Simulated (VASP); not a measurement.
SiC:

```
CELL_PARAMETERS angstrom
0.00000 2.17900 2.17900
2.17900 0.00000 2.17900
2.17900 2.17900 0.00000
ATOMIC_POSITIONS crystal
Si 0.00000 0.00000 0.00000
C 0.75000 0.75000 0.75000
```

Base run:

| Item | Value |
| --- | --- |
| Program | VASP 6.6.1 |
| Functional | r2SCAN |
| Potentials or basis | VASP PAW PBE potentials, release 64 (Si, C) |
| Cutoff | 660 eV |
| k mesh | 6 × 6 × 6 |
| Occupations | fermi-dirac, width 0.05 eV |
| Spin | no spin polarisation |

Its results: band gap on the k mesh 1.72 eV (least direct gap 5.06 eV); pressure -0.6 GPa.

**Question.** After a change of settings the same cell gave: band gap on the k mesh 1.35 eV (least direct gap 4.54 eV); pressure 3.1 GPa. Which change was it?
A. functional from r2SCAN to PBE; cutoff from 660 eV to 600 eV
B. functional from r2SCAN to RPBE; cutoff from 660 eV to 600 eV
C. functional from r2SCAN to BLYP; cutoff from 660 eV to 600 eV
D. functional from r2SCAN to PBEsol; cutoff from 660 eV to 600 eV

**Answer.** A.

Caveats: the PAW data sets were made with another functional, which shifts forces and pressure a little (at least some runs); the cell stands under pressure (at least some runs).

Run times: 8 timed runs behind this (inputs of 2 atoms) took 3.2 s to 3.1 min of wall time each (median 5.2 s), on one MPI rank of Intel Xeon Platinum 8488C (Sapphire Rapids). Among them: RPBE single point, 4.5 s; PBE single point, 5.2 s; BLYP single point, 9.4 s; r2SCAN single point, 18 s. This isn't a like-for-like benchmark. The hosts were shared with other jobs, which can slow a run.
